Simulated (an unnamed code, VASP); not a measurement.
**One calculation of MnO2, two programs**

```
CELL_PARAMETERS angstrom
4.39830 0.00000 0.00000
0.00000 4.39830 0.00000
0.00000 0.00000 2.87300
ATOMIC_POSITIONS crystal
Mn 0.00000 0.00000 0.00000
Mn 0.50000 0.50000 0.50000
O 0.30515 0.30515 0.00000
O 0.19485 0.80515 0.50000
O 0.69485 0.69485 0.00000
O 0.80515 0.19485 0.50000
```

Alike in both runs: task single point; functional PBE; k mesh 5 × 5 × 7; occupations gaussian, width 0.1 eV; collinear spin; Hubbard terms Mn d U = 6.3 eV.

```csv
,VASP,unnamed code
version,VASP 6.6.1,unnamed code
potentials or method,"VASP PAW PBE potentials, release 64 (Mn_sv, O)","PAW, plane waves, scalar-relativistic"
plane-wave cutoff (eV),700,420
valence electrons in the cell,54,54
```

VASP gave:

```
pressure (GPa)                                                : 12.3
traceless stress, the component that is largest in VASP (GPa) : 3.60
rms of the force components (eV/Å)                            : 0.057
net moment per atom (μB)                                      : 1.00
size of the moment on the site where the two differ most (μB) : 3.11
```

Question: Which values does the unnamed code return?

Answer: Pressure (GPa): 18.4; traceless stress, the component that is largest in VASP (GPa): 5.93; rms of the force components (eV/Å): 0.096; net moment per atom (μB): 1.01; size of the moment on the site where the two differ most (μB): 2.91.

Site moments also hang on the region over which each program counts them. The programs project onto different local orbitals, so the same U acts differently, and such runs can settle in different states. Atom by atom the forces differ by 0.039 eV/Å (rms over components). The unnamed code's warnings: filled band counts differ across k points, no starting moments.
